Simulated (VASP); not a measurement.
# Cu3Ni (P3m1) in VASP: relaxation of cell and atoms with PBE

Aim: the relaxation of cell and atoms of Cu3Ni with PBE.

All numbers are computed with VASP 6.6.1; they aren't measurements. Logs are shortened: lines on timing, memory, paths and dates and some standing lists are left out, and cuts for length are marked.

## Step 1: The cell of the first run

It takes space group P3m1 (No. 156, trigonal). The conventional cell has a = 3.940 Å, b = 3.940 Å, c = 4.693 Å, α = 90.00°, β = 90.00°, γ = 120.00°. Cu (site symmetry 3m) has 6 Cu at 2.35 to 2.50 Å and 3 Ni at 2.63 Å within 3.1 Å. Within 3.1 Å of Cu (site symmetry 3m) lie 6 Cu at 2.35 to 2.79 Å and 3 Ni at 2.40 Å. Cu (site symmetry 3m) has 2 Ni at 2.32 to 2.37 Å and 6 Cu at 2.50 to 2.79 Å within 3.1 Å. Within 3.1 Å of Ni (site symmetry 3m) lie 8 Cu at 2.32 to 2.63 Å.

The cell was generated, and may not be a known phase.

## Step 2: Relaxation of cell and atoms, PBE

File INCAR:

```
SYSTEM = Cu3Ni
PREC = Accurate
ENCUT = 600
EDIFF = 1E-7
ISMEAR = 0
SIGMA = 0.1
LREAL = .FALSE.
LASPH = .TRUE.
NELM = 120
ALGO = Normal
ISIF = 3
LWAVE = .FALSE.
LCHARG = .FALSE.
GGA = PE
IBRION = 2
NSW = 100
EDIFFG = -0.01
GGA_COMPAT = .FALSE.
NELMIN = 4
```

File KPOINTS:

```
Automatic mesh
0
G
  12 12 10
  0 0 0
```

File POSCAR:

```
Cu3Ni
1.0
    3.9403769041      0.0000000000      0.0000000000
   -1.9701884521      3.4124664995      0.0000000000
    0.0000000000      0.0000000000      4.6925529733
Cu Ni
3 1
Direct
    0.0000000000      0.0000000000      0.6551829566
    0.3333333333      0.6666666667      0.7780122631
    0.6666666667      0.3333333333      0.4326119812
    0.6666666667      0.3333333333      0.9376825392
```

Potentials or basis: VASP PAW PBE potentials, release 64 (Cu, Ni).

The run is started by

```sh
cat potpaw_PBE.64/Cu/POTCAR potpaw_PBE.64/Ni/POTCAR > POTCAR
mpirun -np 1 vasp_std > vasp.out
```

OUTCAR:

```text
SYSTEM = Cu3Ni
   PREC = Accurate
   ENCUT = 600
   EDIFF = 1E-7
   ISMEAR = 0
   LREAL = .FALSE.
   LASPH = .TRUE.
   NELM = 120
   ISIF = 3
   GGA = PE
   IBRION = 2
   NSW = 100
   EDIFFG = -0.01
   NELMIN = 4

 ion  position               nearest neighbor table
   1  0.000  0.000  0.655-   2 2.35   2 2.35   2 2.35   3 2.50   3 2.50   3 2.50   4 2.63   4 2.63
                             4 2.63
   2  0.333  0.667  0.778-   1 2.35   1 2.35   1 2.35   4 2.40   4 2.40   4 2.40   3 2.79   3 2.79
                             3 2.79
   3  0.667  0.333  0.433-   4 2.32   4 2.37   1 2.50   1 2.50   1 2.50   2 2.79   2 2.79   2 2.79

   4  0.667  0.333  0.938-   3 2.32   3 2.37   2 2.40   2 2.40   2 2.40   1 2.63   1 2.63   1 2.63

  LATTYP: Found a hexagonal cell.
 ALAT       =     3.9403769041
 C/A-ratio  =     1.1908893711

  Lattice vectors:

 A1 = (   3.9403769041,   0.0000000000,   0.0000000000)
 A2 = (  -1.9701884521,   3.4124664995,   0.0000000000)
 A3 = (   0.0000000000,   0.0000000000,   4.6925529733)

Analysis of symmetry for initial positions (statically):
=====================================================================
 Subroutine PRICEL returns:
 Original cell was already a primitive cell.

 Routine SETGRP: Setting up the symmetry group for a
 hexagonal supercell.

 Subroutine GETGRP returns: Found  6 space group operations
 (whereof  6 operations were pure point group operations)
 out of a pool of 24 trial point group operations.

The static configuration has the point symmetry C_3v.

Analysis of symmetry for dynamics (positions and initial velocities):
=====================================================================
 Subroutine PRICEL returns:
 Original cell was already a primitive cell.

 Routine SETGRP: Setting up the symmetry group for a
 hexagonal supercell.

 Subroutine GETGRP returns: Found  6 space group operations
 (whereof  6 operations were pure point group operations)
 out of a pool of 24 trial point group operations.

The dynamic configuration has the point symmetry C_3v.

 Subroutine INISYM returns: Found  6 space group operations
 (whereof  6 operations are pure point group operations),
 and found     1 'primitive' translations

----------------------------------------------------------------------------------------

                                     Primitive cell

  volume of cell :      63.0980

  direct lattice vectors                    reciprocal lattice vectors
     3.940376904  0.000000000  0.000000000     0.253782829  0.146521585  0.000000000
    -1.970188452  3.412466499  0.000000000     0.000000000  0.293043170  0.000000000
     0.000000000  0.000000000  4.692552973     0.000000000  0.000000000  0.213103615

  length of vectors
     3.940376904  3.940376904  4.692552973     0.293043170  0.293043170  0.213103615

  position of ions in fractional coordinates (direct lattice)
     0.000000000  0.000000000  0.655182957
     0.333333333  0.666666667  0.778012263
     0.666666667  0.333333333  0.432611981
     0.666666667  0.333333333  0.937682539

  ion indices of the primitive-cell ions
   primitive index   ion index
                 1           1
                 2           2
                 3           3
                 4           4

----------------------------------------------------------------------------------------

 KPOINTS: Automatic mesh

Automatic generation of k-mesh.
 Grid dimensions read from file:
 generate k-points for:   12   12   10

 Generating k-lattice:

  Cartesian coordinates                     Fractional coordinates (reciprocal lattice)
     0.021148569  0.012210132  0.000000000     0.083333333  0.000000000  0.000000000
     0.000000000  0.024420264  0.000000000     0.000000000  0.083333333  0.000000000
     0.000000000  0.000000000  0.021310361     0.000000000  0.000000000  0.100000000

  Length of vectors
     0.024420264  0.024420264  0.021310361

  Shift w.r.t. Gamma in fractional coordinates (k-lattice)
     0.000000000  0.000000000  0.000000000

 Subroutine IBZKPT returns following result:
 ===========================================

 Found    162 irreducible k-points:

 Following reciprocal coordinates:
            Coordinates               Weight
  0.000000  0.000000  0.000000      1.000000
  0.083333  0.000000  0.000000      6.000000
  0.166667  0.000000  0.000000      6.000000
  0.250000 -0.000000  0.000000      6.000000
  0.333333  0.000000  0.000000      6.000000
  0.416667 -0.000000  0.000000      6.000000
[... 16 lines left out ...]
  0.166667  0.000000  0.100000      6.000000
  0.000000  0.166667  0.100000      6.000000
 [... further k-points ...]
   k-points           NKPTS =    162   k-points in BZ     NKDIM =    162   number of bands    NBANDS=     25
   number of dos      NEDOS =    301   number of ions     NIONS =      4
   total plane-waves  NPLWV =  40960
   dimension x,y,z NGX =    32 NGY =   32 NGZ =   40
   dimension x,y,z NGXF=    64 NGYF=   64 NGZF=   80
   ions per type =               3   1
   NGX,Y,Z   is equivalent  to a cutoff of  13.50, 13.50, 14.17 a.u.
   NGXF,Y,Z  is equivalent  to a cutoff of  27.00, 27.00, 28.34 a.u.
 SYSTEM =  Cu3Ni
   PREC   = accura    normal or accurate (medium, high low for compatibility)
   ISTART =      0    job   : 0-new  1-cont  2-samecut
   ICHARG =      2    charge: 1-file 2-atom 10-const
   ISPIN  =      1    spin polarized calculation?
   LNONCOLLINEAR =      F non collinear calculations
   LSORBIT =      F    spin-orbit coupling
   LASPH  =      T    aspherical Exc in radial PAW
   ENCUT  =  600.0 eV  44.10 Ry    6.64 a.u.   7.87  7.87  9.37*2*pi/ulx,y,z
   NELM   =    120;   NELMIN=  4; NELMDL= -5     # of ELM steps
   EDIFF  = 0.1E-06   stopping-criterion for ELM
   LREAL  =      F    real-space projection
   EDIFFG = -.1E-01   stopping-criterion for IOM
   NSW    =    100    number of steps for IOM
   IBRION =      2    ionic relax: 0-MD 1-quasi-New 2-CG
   NFREE  =      1    steps in history (QN), initial steepest desc. (CG)
   ISIF   =      3    stress and relaxation
   ISYM   =      2    0-nonsym 1-usesym 2-fastsym
   POTIM  = 0.5000    time-step for ionic-motion
   TEBEG  =    0.0;   TEEND  =   0.0 temperature during run
   PSTRESS=    0.0 pullay stress
   NELECT =      43.0000    total number of electrons
   NUPDOWN=      -1.0000    fix difference up-down
   EMIN   =  10.00;   EMAX   =-10.00  energy-range for DOS
   EFERMI =   0.00;   METHOD = LEGACY
   ISMEAR =     0;   SIGMA  =   0.10  broadening in eV -4-tet -1-fermi 0-gaus
   EFERMI_NEDOS =   21; number of points for ismear=-14 and -15
   IALGO  =     38    algorithm
   IMIX   =      4    mixing-type and parameters
     AMIX     =   0.40;   BMIX     =  1.00
     AMIX_MAG =   1.60;   BMIX_MAG =  1.00
  volume/ion in A,a.u.               =      15.77       106.45
  Fermi-wavevector in a.u.,A,eV,Ry     =   1.440652  2.722438 28.238610  2.075479
  Thomas-Fermi vector in A             =   2.559372
   LORBIT       =      0    0 simple, 1 ext, 2 COOP (PROOUT), +10 PAW based schemes
   GGA     = PE    functional components
   LHFCALC =     F    Hartree Fock is set to
   AEXX    =    0.0000 exact exchange contribution
   IVDW    =     0    specifies the selected vdW correction
   LEPSILON=     F    determine dielectric tensor
   LRPA    =     F    only Hartree local field effects (RPA)
 conjugate gradient relaxation of ions
 non-spin polarized calculation
 Gauss-broadening in eV      SIGMA  =   0.10
  energy-cutoff  :      600.00
  volume of cell :       63.10
 maximum number of plane-waves:      2142
   NGX = 15   NGY = 15   NGZ = 19

--------------------------------------- Ionic step        1  -------------------------------------------

 number of electron      42.9999992 magnetization

 Free energy of the ion-electron system (eV)
  ---------------------------------------------------
  ext. energy  EPLUGINS =         0.00000000
  ---------------------------------------------------
  free energy    TOTEN  =       -14.29028809 eV

  energy without entropy =      -14.27805221  energy(sigma->0) =      -14.28417015

------------------------ aborting loop because EDIFF is reached ----------------------------------------

  FORCE on cell =-STRESS in cart. coord.  units (eV):
  Direction    XX          YY          ZZ          XY          YZ          ZX
  --------------------------------------------------------------------------------------
  -------------------------------------------------------------------------------------
  Total        0.2630430      0.2630430     -0.2190253     -0.0000000     -0.0000000      0.0000000
  in kB        6.6791617      6.6791617     -5.5614691     -0.0000000     -0.0000000      0.0000000
  external PRESSURE =       2.5989514 kB  Pullay stress =       0.0000000 kB
[... 95 lines left out ...]
  FREE ENERGIE OF THE ION-ELECTRON SYSTEM (eV)
  ---------------------------------------------------
  free  energy   TOTEN  =       -14.2918217826 eV

  energy  without entropy=      -14.2793708435  energy(sigma->0) =      -14.28559631

[... ionic steps 4 to 8 ...]

--------------------------------------- Ionic step        9  -------------------------------------------

 number of electron      42.9999987 magnetization

------------------------ aborting loop because EDIFF is reached ----------------------------------------

  FORCE on cell =-STRESS in cart. coord.  units (eV):
  Direction    XX          YY          ZZ          XY          YZ          ZX
  --------------------------------------------------------------------------------------
  -------------------------------------------------------------------------------------
  Total       -0.0382838     -0.0382838      0.0294524      0.0000000      0.0000000      0.0000000
  in kB       -0.9689024     -0.9689024      0.7453926      0.0000000      0.0000000      0.0000000
  external PRESSURE =      -0.3974707 kB  Pullay stress =       0.0000000 kB
[... 61 lines left out ...]
  energy  without entropy=      -14.2796566426  energy(sigma->0) =      -14.28592630

--------------------------------------- Ionic step       11  -------------------------------------------

 number of electron      42.9999988 magnetization

 Free energy of the ion-electron system (eV)
  ---------------------------------------------------
  ext. energy  EPLUGINS =         0.00000000
  ---------------------------------------------------
  free energy    TOTEN  =       -14.29221417 eV

  energy without entropy =      -14.27967295  energy(sigma->0) =      -14.28594356

 E-fermi :   4.3857     XC(G=0): -10.7931

 val. band max:        4.3836765935   @ k =   0.4167  -0.0000   0.0000
 cond. band min:       4.3913191089   @ k =   0.4167   0.0833   0.5000
 fundamental gap:      0.0076425153
 Fermi energy:         4.3857318470

 k-point     1 :       0.0000    0.0000    0.0000
  band No.  band energies     occupation
      1      -3.1403      2.00000
      2       0.5955      2.00000
      3       0.5955      2.00000
      4       1.1300      2.00000
      5       1.2910      2.00000
      6       1.2910      2.00000
[... 661 lines left out ...]
     24       8.0309      0.00000
     25       8.8755      0.00000

 [... further k-points ...]

------------------------ aborting loop because EDIFF is reached ----------------------------------------

  FORCE on cell =-STRESS in cart. coord.  units (eV):
  Direction    XX          YY          ZZ          XY          YZ          ZX
  --------------------------------------------------------------------------------------
  -------------------------------------------------------------------------------------
  Total       -0.0149243     -0.0149243      0.0348588      0.0000000      0.0000000     -0.0000000
  in kB       -0.3778051     -0.3778051      0.8824417      0.0000000      0.0000000     -0.0000000
  external PRESSURE =       0.0422772 kB  Pullay stress =       0.0000000 kB
[... 19 lines left out ...]
  FREE ENERGIE OF THE ION-ELECTRON SYSTEM (eV)
  ---------------------------------------------------
  free  energy   TOTEN  =       -14.2922141740 eV

  energy  without entropy=      -14.2796729545  energy(sigma->0) =      -14.28594356

 reached required accuracy - stopping structural energy minimisation
```

Run time: 54 min. Hardware: 1 thread of Intel Xeon 8259CL, shared host; peak memory 0.43 GiB.

Results:

| Item | Value |
| --- | --- |
| Free energy | -14.2922 eV |
| Relaxed volume | 15.82 Å³/atom |
| Relaxed cell | a = 3.959 Å, b = 3.959 Å, c = 4.662 Å, α = 90.00°, β = 90.00°, γ = 120.00° |
| Space group after relaxing (to 0.1 Å) | P3m1 (No. 156) |
| Energy gained by relaxing | 0.5 meV/atom |
| Ionic steps | 11 |
| Pressure after relaxing | 0.0 GPa |
| Largest force after relaxing | 0.007 eV/Å |
| Band gap on the k mesh | zero (an odd number of electrons rules out a gap without spin polarisation) |

Forces in eV/Å, atoms in the order of the input:
```
Cu   0.000  0.000  0.007
Cu   0.000  0.000 -0.003
Cu   0.000  0.000  0.002
Ni   0.000  0.000 -0.006
```

Step by step:
```csv
step,energy change (eV),largest force (eV/Å),pressure (GPa),volume (Å³)
1,0.0000,0.0191,0.26,63.10
2,-0.0014,0.0408,-0.11,63.33
3,-0.0015,0.0470,-0.20,63.40
4,-0.0018,0.0215,0.04,63.25
5,-0.0018,0.0216,0.05,63.25
6,-0.0018,0.0218,0.03,63.26
7,-0.0018,0.0197,-0.05,63.27
8,-0.0019,0.0176,-0.07,63.28
9,-0.0019,0.0177,-0.04,63.31
10,-0.0019,0.0116,-0.02,63.30
11,-0.0019,0.0072,0.00,63.29
```

Final structure:
```cif
data_structure
_symmetry_space_group_name_H-M 'P 1'
_symmetry_Int_Tables_number 1
_cell_length_a 3.9591
_cell_length_b 3.9591
_cell_length_c 4.6625
_cell_angle_alpha 90.000
_cell_angle_beta 90.000
_cell_angle_gamma 120.000
_cell_volume 63.29
loop_
_atom_site_label
_atom_site_type_symbol
_atom_site_fract_x
_atom_site_fract_y
_atom_site_fract_z
_atom_site_occupancy
Cu1 Cu 0.00000 0.00000 0.65713 1
Cu2 Cu 0.33333 0.66667 0.77818 1
Cu3 Cu 0.66667 0.33333 0.43203 1
Ni1 Ni 0.66667 0.33333 0.93614 1
```

Spin polarisation is off, so any magnetic state and its effect on volume and gap are missing.
